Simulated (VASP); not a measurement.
# Cr (Fm-3m) in VASP: notebook

Cr is run at these levels: PBE; tasks: single point.

All numbers are computed with VASP 6.6.1; they aren't measurements. Logs are shortened: lines on timing, memory, paths and dates and some standing lists are left out, and cuts for length are marked.

### Step 1. The cell of the first run

It takes space group Fm-3m (No. 225, cubic). Conventional cell: a = 3.550 Å, b = 3.550 Å, c = 3.550 Å, α = 90.00°, β = 90.00°, γ = 90.00°. Cr (site symmetry m-3m) has 12 Cr at 2.51 Å within 3.3 Å.

This isn't the form of Cr at room conditions, which is bcc.

### Step 2. Single point, PBE

The input, INCAR:

```
ALGO = Normal
EDIFF = 1E-6
ENCUT = 500
GGA = PE
GGA_COMPAT = False
ISIF = 2
ISMEAR = -1
LASPH = True
LCHARG = False
LREAL = False
LWAVE = False
NBANDS = 12
NELM = 120
PREC = Accurate
SIGMA = 0.06122561905347299
```

The input, KPOINTS:

```
k-points
0
Gamma
  52 52 52
```

The input, POSCAR:

```
Cr
1.0
    0.0000000000      1.7747559646      1.7747559646
    1.7747559646      0.0000000000      1.7747559646
    1.7747559646      1.7747559646      0.0000000000
Cr
1
Direct
    0.0000000000      0.0000000000      0.0000000000
```

Potentials or basis: VASP PAW PBE potentials, release 64 (Cr_pv).

Run with:

```
$ cat potpaw_PBE.64/Cr_pv/POTCAR > POTCAR
$ mpirun -np 1 vasp_std > vasp.out
```

OUTCAR:

```text
EDIFF = 1E-6
   ENCUT = 500
   GGA = PE
   ISIF = 2
   ISMEAR = -1
   LASPH = True
   LREAL = False
   NELM = 120
   PREC = Accurate

 ion  position               nearest neighbor table
   1  0.000  0.000  0.000-

  LATTYP: Found a face centered cubic cell.
 ALAT       =     3.5495119292

  Lattice vectors:

 A1 = (   0.0000000000,   1.7747559646,   1.7747559646)
 A2 = (   1.7747559646,   0.0000000000,   1.7747559646)
 A3 = (   1.7747559646,   1.7747559646,   0.0000000000)

Analysis of symmetry for initial positions (statically):
=====================================================================
 Subroutine PRICEL returns:
 Original cell was already a primitive cell.

 Routine SETGRP: Setting up the symmetry group for a
 face centered cubic supercell.

 Subroutine GETGRP returns: Found 48 space group operations
 (whereof 48 operations were pure point group operations)
 out of a pool of 48 trial point group operations.

The static configuration has the point symmetry O_h .

Analysis of symmetry for dynamics (positions and initial velocities):
=====================================================================
 Subroutine PRICEL returns:
 Original cell was already a primitive cell.

 Routine SETGRP: Setting up the symmetry group for a
 face centered cubic supercell.

 Subroutine GETGRP returns: Found 48 space group operations
 (whereof 48 operations were pure point group operations)
 out of a pool of 48 trial point group operations.

The dynamic configuration has the point symmetry O_h .

 Subroutine INISYM returns: Found 48 space group operations
 (whereof 48 operations are pure point group operations),
 and found     1 'primitive' translations

----------------------------------------------------------------------------------------

                                     Primitive cell

  volume of cell :      11.1801

  direct lattice vectors                    reciprocal lattice vectors
     0.000000000  1.774755965  1.774755965    -0.281728874  0.281728874  0.281728874
     1.774755965  0.000000000  1.774755965     0.281728874 -0.281728874  0.281728874
     1.774755965  1.774755965  0.000000000     0.281728874  0.281728874 -0.281728874

  length of vectors
     2.509883955  2.509883955  2.509883955     0.487968724  0.487968724  0.487968724

  position of ions in fractional coordinates (direct lattice)
     0.000000000  0.000000000  0.000000000

  ion indices of the primitive-cell ions
   primitive index   ion index
                 1           1

----------------------------------------------------------------------------------------

 KPOINTS: k-points

Automatic generation of k-mesh.
 Grid dimensions read from file:
 generate k-points for:   52   52   52

 Generating k-lattice:

  Cartesian coordinates                     Fractional coordinates (reciprocal lattice)
    -0.005417863  0.005417863  0.005417863     0.019230769  0.000000000  0.000000000
     0.005417863 -0.005417863  0.005417863     0.000000000  0.019230769  0.000000000
     0.005417863  0.005417863 -0.005417863     0.000000000  0.000000000  0.019230769

  Length of vectors
     0.009384014  0.009384014  0.009384014

  Shift w.r.t. Gamma in fractional coordinates (k-lattice)
     0.000000000  0.000000000  0.000000000

 Subroutine IBZKPT returns following result:
 ===========================================

 Found   3472 irreducible k-points:

 Following reciprocal coordinates:
            Coordinates               Weight
  0.000000  0.000000  0.000000      1.000000
  0.019231  0.000000  0.000000      8.000000
  0.038462  0.000000  0.000000      8.000000
  0.057692  0.000000  0.000000      8.000000
  0.076923  0.000000  0.000000      8.000000
  0.096154  0.000000  0.000000      8.000000
[... 16 lines left out ...]
  0.423077  0.000000  0.000000      8.000000
  0.442308  0.000000  0.000000      8.000000
 [... further k-points ...]
   k-points           NKPTS =   3472   k-points in BZ     NKDIM =   3472   number of bands    NBANDS=     12
   number of dos      NEDOS =    301   number of ions     NIONS =      1
   total plane-waves  NPLWV =   5832
   dimension x,y,z NGX =    18 NGY =   18 NGZ =   18
   dimension x,y,z NGXF=    36 NGYF=   36 NGZF=   36
   ions per type =               1
   NGX,Y,Z   is equivalent  to a cutoff of  11.92, 11.92, 11.92 a.u.
   NGXF,Y,Z  is equivalent  to a cutoff of  23.85, 23.85, 23.85 a.u.
 SYSTEM =  unknown system
   PREC   = accura    normal or accurate (medium, high low for compatibility)
   ISTART =      0    job   : 0-new  1-cont  2-samecut
   ICHARG =      2    charge: 1-file 2-atom 10-const
   ISPIN  =      1    spin polarized calculation?
   LNONCOLLINEAR =      F non collinear calculations
   LSORBIT =      F    spin-orbit coupling
   LASPH  =      T    aspherical Exc in radial PAW
   ENCUT  =  500.0 eV  36.75 Ry    6.06 a.u.   4.58  4.58  4.58*2*pi/ulx,y,z
   NELM   =    120;   NELMIN=  2; NELMDL= -5     # of ELM steps
   EDIFF  = 0.1E-05   stopping-criterion for ELM
   LREAL  =      F    real-space projection
   EDIFFG = 0.1E-04   stopping-criterion for IOM
   NSW    =      0    number of steps for IOM
   IBRION =     -1    ionic relax: 0-MD 1-quasi-New 2-CG
   NFREE  =      0    steps in history (QN), initial steepest desc. (CG)
   ISIF   =      2    stress and relaxation
   ISYM   =      2    0-nonsym 1-usesym 2-fastsym
   POTIM  = 0.5000    time-step for ionic-motion
   TEBEG  =    0.0;   TEEND  =   0.0 temperature during run
   PSTRESS=    0.0 pullay stress
   NELECT =      12.0000    total number of electrons
   NUPDOWN=      -1.0000    fix difference up-down
   EMIN   =  10.00;   EMAX   =-10.00  energy-range for DOS
   EFERMI =   0.00;   METHOD = LEGACY
   ISMEAR =    -1;   SIGMA  =   0.06  broadening in eV -4-tet -1-fermi 0-gaus
   EFERMI_NEDOS =   21; number of points for ismear=-14 and -15
   IALGO  =     38    algorithm
   IMIX   =      4    mixing-type and parameters
     AMIX     =   0.40;   BMIX     =  1.00
     AMIX_MAG =   1.60;   BMIX_MAG =  1.00
  volume/ion in A,a.u.               =      11.18        75.45
  Fermi-wavevector in a.u.,A,eV,Ry     =   1.676177  3.167516 38.226522  2.809570
  Thomas-Fermi vector in A             =   2.760666
   LORBIT       =      0    0 simple, 1 ext, 2 COOP (PROOUT), +10 PAW based schemes
   GGA     = PE    functional components
   LHFCALC =     F    Hartree Fock is set to
   AEXX    =    0.0000 exact exchange contribution
   IVDW    =     0    specifies the selected vdW correction
   LEPSILON=     F    determine dielectric tensor
   LRPA    =     F    only Hartree local field effects (RPA)
 non-spin polarized calculation
  energy-cutoff  :      500.00
  volume of cell :       11.18
 maximum number of plane-waves:       297
   NGX =  9   NGY =  9   NGZ =  9

 number of electron      11.9999993 magnetization

 Free energy of the ion-electron system (eV)
  ---------------------------------------------------
  ext. energy  EPLUGINS =         0.00000000
  ---------------------------------------------------
  free energy    TOTEN  =        -9.10120323 eV

  energy without entropy =       -9.08024912  energy(sigma->0) =       -9.09072618

 E-fermi :  11.1822     XC(G=0): -13.8476

 val. band max:       11.1820333276   @ k =  -0.2500   0.1154   0.0192
 cond. band min:      11.1823923188   @ k =  -0.4615   0.1346   0.0577
 fundamental gap:      0.0003589912
 Fermi energy:        11.1821750442

 k-point     1 :       0.0000    0.0000    0.0000
  band No.  band energies     occupation
      1     -31.0716      2.00000
      2     -31.0716      2.00000
      3     -31.0716      2.00000
      4       3.4828      2.00000
      5      10.7070      1.99915
      6      10.7070      1.99915
      7      10.7070      1.99915
      8      12.6245      0.00000
      9      12.6245      0.00000
     10      18.7796      0.00000
     11      31.3736      0.00000
     12      37.3660      0.00000

 k-point     2 :       0.0192    0.0000    0.0000
  band No.  band energies     occupation
      1     -31.0755      2.00000
      2     -31.0721      2.00000
      3     -31.0721      2.00000
      4       3.4988      2.00000
      5      10.6989      1.99925
      6      10.7126      1.99907
      7      10.7126      1.99907
      8      12.6211      0.00000
      9      12.6211      0.00000
     10      18.7795      0.00000
     11      31.3833      0.00000
     12      37.2011      0.00000

 k-point     3 :       0.0385    0.0000    0.0000
  band No.  band energies     occupation
      1     -31.0872      2.00000
      2     -31.0735      2.00000
      3     -31.0735      2.00000
      4       3.5466      2.00000
      5      10.6750      1.99950
      6      10.7292      1.99878
      7      10.7292      1.99878
      8      12.6113      0.00000
      9      12.6113      0.00000
     10      18.7796      0.00000
     11      31.4106      0.00000
     12      36.7644      0.00000

 k-point     4 :       0.0577    0.0000    0.0000
  band No.  band energies     occupation
      1     -31.1064      2.00000
      2     -31.0759      2.00000
      3     -31.0759      2.00000
      4       3.6258      2.00000
      5      10.6361      1.99973
      6      10.7560      1.99811
      7      10.7560      1.99811
      8      12.5960      0.00000
      9      12.5960      0.00000
     10      18.7796      0.00000
     11      31.4501      0.00000
     12      36.1655      0.00000

 k-point     5 :       0.0769    0.0000    0.0000
  band No.  band energies     occupation
      1     -31.1328      2.00000
      2     -31.0791      2.00000
      3     -31.0791      2.00000
      4       3.7354      2.00000
      5      10.5839      1.99989
      6      10.7917      1.99661
      7      10.7917      1.99661
      8      12.5766      0.00000
      9      12.5766      0.00000
     10      18.7795      0.00000
     11      31.4915      0.00000
     12      35.4906      0.00000

 k-point     6 :       0.0962    0.0000    0.0000
  band No.  band energies     occupation
      1     -31.1659      2.00000
      2     -31.0832      2.00000
      3     -31.0832      2.00000
      4       3.8745      2.00000
      5      10.5202      1.99996
      6      10.8344      1.99320
      7      10.8344      1.99320
      8      12.5555      0.00000
      9      12.5555      0.00000
     10      18.7795      0.00000
     11      31.5169      0.00000
     12      34.7969      0.00000

 k-point     7 :       0.1154    0.0000    0.0000
  band No.  band energies     occupation
      1     -31.2053      2.00000
      2     -31.0881      2.00000
      3     -31.0881      2.00000
      4       4.0414      2.00000
      5      10.4478      1.99999
      6      10.8814      1.98539
      7      10.8814      1.98539
      8      12.5354      0.00000
      9      12.5354      0.00000
     10      18.7795      0.00000
     11      31.4956      0.00000
     12      34.1312      0.00000

 k-point     8 :       0.1346    0.0000    0.0000
  band No.  band energies     occupation
      1     -31.2504      2.00000
      2     -31.0937      2.00000
      3     -31.0937      2.00000
      4       4.2340      2.00000
      5      10.3696      2.00000
      6      10.9294      1.96832
      7      10.9294      1.96832
      8      12.5201      0.00000
      9      12.5201      0.00000
     10      18.7794      0.00000
     11      31.3757      0.00000
     12      33.5487      0.00000
[... 166 lines left out ...]
 k-point    20 :       0.3654    0.0000    0.0000
  band No.  band energies     occupation
      1     -31.9273      2.00000
      2     -31.1799      2.00000
      3     -31.1799      2.00000
      4       6.8486      2.00000
      5      10.7527      1.99820
      6      10.7527      1.99820
      7      10.7680      1.99770
      8      13.4643      0.00000
      9      13.4643      0.00000
     10      18.7773      0.00000
     11      23.8263      0.00000
     12      31.0253      0.00000

 k-point    21 :       0.3846    0.0000    0.0000
  band No.  band energies     occupation
      1     -31.9695      2.00000
      2     -31.1854      2.00000
      3     -31.1854      2.00000
      4       6.9204      2.00000
      5      10.7077      1.99914
      6      10.7077      1.99914
      7      11.0299      1.84649
      8      13.5777      0.00000
      9      13.5777      0.00000
     10      18.7767      0.00000
     11      23.2394      0.00000
     12      30.8490      0.00000

 k-point    22 :       0.4038    0.0000    0.0000
  band No.  band energies     occupation
      1     -32.0063      2.00000
      2     -31.1902      2.00000
      3     -31.1902      2.00000
      4       6.9682      2.00000
      5      10.6675      1.99955
      6      10.6675      1.99955
      7      11.3024      0.24630
      8      13.6797      0.00000
      9      13.6797      0.00000
     10      18.7760      0.00000
     11      22.7034      0.00000
     12      30.6937      0.00000

 k-point    23 :       0.4231    0.0000    0.0000
  band No.  band energies     occupation
      1     -32.0370      2.00000
      2     -31.1942      2.00000
      3     -31.1942      2.00000
      4       6.9984      2.00000
      5      10.6332      1.99974
      6      10.6332      1.99974
      7      11.5667      0.00374
      8      13.7674      0.00000
      9      13.7674      0.00000
     10      18.7753      0.00000
     11      22.2315      0.00000
     12      30.5626      0.00000

 k-point    24 :       0.4423    0.0000    0.0000
  band No.  band energies     occupation
      1     -32.0613      2.00000
      2     -31.1973      2.00000
      3     -31.1973      2.00000
      4       7.0164      2.00000
      5      10.6058      1.99984
      6      10.6058      1.99984
      7      11.8029      0.00008
      8      13.8384      0.00000
      9      13.8384      0.00000
     10      18.7744      0.00000
     11      21.8388      0.00000
     12      30.4584      0.00000

 [... further k-points ...]
[... 5 lines left out ...]
  --------------------------------------------------------------------------------------
  -------------------------------------------------------------------------------------
  Total        1.1055994      1.1055994      1.1055994      0.0000000     -0.0000000      0.0000000
  in kB      158.4391261    158.4391261    158.4391261      0.0000000     -0.0000000      0.0000000
  external PRESSURE =     158.4391261 kB  Pullay stress =       0.0000000 kB

 VOLUME and BASIS-vectors are now :
 -----------------------------------------------------------------------------
  energy-cutoff  :      500.00
  volume of cell :       11.18
      direct lattice vectors                 reciprocal lattice vectors
     0.000000000  1.774755965  1.774755965    -0.281728874  0.281728874  0.281728874
     1.774755965  0.000000000  1.774755965     0.281728874 -0.281728874  0.281728874
     1.774755965  1.774755965  0.000000000     0.281728874  0.281728874 -0.281728874

 POSITION                                       TOTAL-FORCE (eV/Angst)
 -----------------------------------------------------------------------------------
      0.00000      0.00000      0.00000         0.000000      0.000000      0.000000
 -----------------------------------------------------------------------------------
    total drift:                                0.000000     -0.000000      0.000000

  FREE ENERGIE OF THE ION-ELECTRON SYSTEM (eV)
  ---------------------------------------------------
  free  energy   TOTEN  =        -9.1012032268 eV

  energy  without entropy=       -9.0802491246  energy(sigma->0) =       -9.09072618
```

Wall time 2.9 min (1 thread of AMD EPYC 9R45 (Zen 5), shared host); peak memory 0.47 GiB.

What came out:

```
Free energy            : -9.1012 eV
Pressure               : 15.8 GPa
Band gap on the k mesh : zero (bands 6 and 7 overlap by 3.20 eV)
```

Caveat: the cell stands under pressure; the run has no spin polarisation. Spin polarisation is off, so any magnetic state and its effect on volume and gap are missing.

### Step 3. Single point, PBE

This run uses another cell than the first one, of 11.42 Å³/atom.

The input, INCAR:

```
  ALGO = Normal
  EDIFF = 1E-6
  ENCUT = 500
  GGA = PE
  GGA_COMPAT = F
  ISIF = 2
  ISMEAR = -1
  LASPH = T
  LCHARG = T
  LELF = T
  LREAL = F
  LVHAR = T
  LWAVE = F
  NBANDS = 12
  NELM = 120
  PREC = Accurate
  SIGMA = 0.06122561905347299
```

KPOINTS is that of step 2.

The input, POSCAR:

```
Cr
1.0
    0.0000000000      1.7872546578      1.7872546578
    1.7872546578      0.0000000000      1.7872546578
    1.7872546578      1.7872546578      0.0000000000
Cr
1
Direct
    0.0000000000      0.0000000000      0.0000000000
```

Potentials or basis: VASP PAW PBE potentials, release 64 (Cr_pv).

Run with:

```
$ cat potpaw_PBE.64/Cr_pv/POTCAR > POTCAR
$ mpirun -np 1 vasp_std > vasp.out
```

Run time: 2.8 min. Hardware: 1 thread of AMD EPYC 9R45 (Zen 5), shared host; peak memory 0.48 GiB.

It converged, with:

```yaml
Free_energy: -9.1204 eV
Pressure: 9.7 GPa
Band_gap_on_the_k_mesh: zero (bands 6 and 7 overlap by 3.10 eV)
```

Levels at points of the mesh, in eV from the Fermi level:
| k point | band 2 | band 3 | band 4 | band 5 | band 6 | band 7 | band 8 | band 9 | band 10 | band 11 |
| --- | --- | --- | --- | --- | --- | --- | --- | --- | --- | --- |
| (0.00, 0.00, 0.00) | -42.30 | -42.30 | -7.63 | -0.46 | -0.46 | -0.46 | 1.40 | 1.40 | 7.57 | 20.06 |
| (0.50, 0.00, 0.00) | -42.42 | -42.42 | -4.06 | -0.59 | -0.59 | 0.92 | 2.67 | 2.67 | 7.56 | 9.85 |
| (0.50, 0.50, 0.00) | -42.63 | -42.63 | -4.33 | -3.45 | 2.64 | 3.00 | 3.00 | 3.91 | 7.57 | 12.88 |

Caveat: the cell stands under pressure; the run has no spin polarisation. Spin polarisation is off, so any magnetic state and its effect on volume and gap are missing.
